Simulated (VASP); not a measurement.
Write the native input for VASP 6.6.1 that does the following.

* Task: single point
* Functional: PBE
* Potentials or basis: VASP PAW PBE potentials, release 64 (Os, Br, I)
* Cutoff: 520 eV
* k mesh: 12 × 12 × 1
* Occupations: gaussian, width 0.01 eV
* Spin: no spin polarisation
* Dipole correction: yes
* Further INCAR settings: ALGO = Normal; EDIFF = 1e-06; NBANDS = 18

The structure of OsIBr lies in POSCAR:

```
OsIBr
1.0
    3.7533214777      0.0000000000      0.0000000000
   -1.8766607389      3.2504717483      0.0000000000
    0.0000000000      0.0000000000     30.9119133568
Os Br I
1 1 1
Direct
    0.3333333333      0.6666666667      0.2845175051
    0.6666666667      0.3333333333      0.3468768991
    0.6666666667      0.3333333333      0.2420552488
```

These files were run (other wordings do the same):

INCAR

```
SYSTEM = OsIBr
PREC = Accurate
ENCUT = 520
EDIFF = 1E-6
ISMEAR = 0
SIGMA = 0.01
LREAL = .FALSE.
LASPH = .TRUE.
NELM = 80
ALGO = Normal
ISIF = 2
LWAVE = .FALSE.
LCHARG = .TRUE.
LDIPOL = .TRUE.
IDIPOL = 3
DIPOL = 0.5 0.5 0.291
GGA = PE
LELF = .TRUE.
LVHAR = .TRUE.
LVACPOTAV = .TRUE.
NBANDS = 18
```

KPOINTS

```
regular mesh
0
G
  12 12 1
  0 0 0
```

Potentials or basis: VASP PAW PBE potentials, release 64 (Os, Br, I).

Launch:

```bash
$ cat potpaw_PBE.64/Os/POTCAR potpaw_PBE.64/Br/POTCAR potpaw_PBE.64/I/POTCAR > POTCAR
$ mpirun -np 1 vasp_std > vasp.out
```

Results of the run:

| Item | Value |
| --- | --- |
| Largest force | 0.180 eV/Å |
| Band gap on the k mesh | 0.59 eV (least direct gap 0.81 eV) |

Caveat: spin-orbit coupling is left out, which moves the levels of the heavy elements.

It took 3.1 min on 1 thread of Intel(R) Xeon(R) Platinum 8259CL CPU @ 2.50GHz (Skylake/Cascade Lake), with other jobs on the host, peak memory 0.55 GiB.
